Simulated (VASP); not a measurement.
Runs of VASP 6.6.1 on MgO2. The structure is that of space group I4/mcm (No. 140), or close to it. The cells are those of the table. 

```csv
task,cell,k mesh,cutoff (eV),smearing,gap on the mesh (eV),pressure (GPa),largest force (eV/Å)
single point,"a = 4.157 Å, angles 115.6, 115.6, 97.8°, 6 atoms",8 × 8 × 8,520,gaussian 0.02 eV,2.69,-0.4,(b)
single point,"a = 4.024 Å, angles 115.3, 115.3, 98.4°, 6 atoms",8 × 8 × 8,520,gaussian 0.02 eV,2.95,(a),0.19
relaxation of cell and atoms,"relaxed to 93.5 GPa from a = 3.707 Å, angles 114.4, 114.4, 100.1°, 6 atoms",8 × 8 × 8,600,gaussian 0.01 eV,3.66,93.5,-
single point,"a = 3.707 Å, angles 114.4, 114.4, 100.1°, 6 atoms",8 × 8 × 8,600,gaussian 0.02 eV,(c),93.3,0.23
single point,"a = 3.707 Å, angles 114.4, 114.4, 100.1°, 6 atoms",6 × 6 × 6,600,gaussian 0.1 eV,3.78,93.3,0.23
```

Alike in all rows: level PBE; potentials or basis VASP PAW PBE potentials, release 64 (Mg, O); no spin polarisation.

**Question.** Fill in the values left out.

**Answer.** (a) 15.7; (b) 0.17; (c) 3.75.

Caveats: the cell is relaxed towards a set pressure, so the enthalpy falls and the energy may rise (some runs).

A k mesh can miss the band edges.

Wall-clock times with 6 atoms in the input: PBE single point (4 runs), 59 to 97 s each; PBE cell relaxation, 5.2 min. They ran on one MPI rank of AMD EPYC 7R13 or Intel Xeon Platinum 8259CL (Skylake/Cascade Lake). Launch command: `mpirun -np 1 vasp_std > vasp.out`. Each time covers all that its run computed. The hosts were shared with other jobs.
